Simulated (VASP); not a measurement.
LiF:

```
CELL_PARAMETERS angstrom
0.00000 2.03353 2.03353
2.03353 0.00000 2.03353
2.03353 2.03353 0.00000
ATOMIC_POSITIONS crystal
Li 0.00000 0.00000 0.00000
F 0.50000 0.50000 0.50000
```

* Program: VASP 6.6.1
* Task: relaxation of cell and atoms
* Functional: PBE
* Dispersion: D3(BJ)
* Potentials or basis: VASP PAW PBE potentials, release 64 (Li_sv, F)
* Cutoff: 750 eV
* k mesh: 10 × 10 × 10
* Occupations: gaussian, width 0.02 eV
* Spin: no spin polarisation

At the start: pressure -4.0 GPa; volume 8.41 Å³/atom.

**Question.** How do energy, volume and symmetry change on relaxing?

**Answer.** Over 4 steps the energy falls by 6.2 meV/atom and the volume is 7.94 Å³/atom (-5.6 %); space group Fm-3m (No. 225, to 0.1 Å) before and after.

Step by step:
```
step  energy change (eV)  largest force (eV/Å)  pressure (GPa)  volume (Å³)
   1              0.0000                0.0000           -4.04        16.82
   2             -0.0097                0.0000           -1.99        16.31
   3             -0.0124                0.0000           -0.16        15.91
   4             -0.0125                0.0000           -0.01        15.88
```

Final structure:
```cif
data_structure
_symmetry_space_group_name_H-M 'P 1'
_symmetry_Int_Tables_number 1
_cell_length_a 2.8212
_cell_length_b 2.8212
_cell_length_c 2.8212
_cell_angle_alpha 60.000
_cell_angle_beta 60.000
_cell_angle_gamma 60.000
_cell_volume 15.88
loop_
_atom_site_label
_atom_site_type_symbol
_atom_site_fract_x
_atom_site_fract_y
_atom_site_fract_z
_atom_site_occupancy
Li1 Li 0.00000 0.00000 0.00000 1
F1 F 0.50000 0.50000 0.50000 1
```

Timing: the PBE+D3(BJ) cell relaxation behind this (2 atoms in its input) took 34 s (wall time) on one MPI rank of Intel Xeon 8481C. Command: `mpirun -np 1 vasp_std > vasp.out`. The host was shared, so the time is rough.
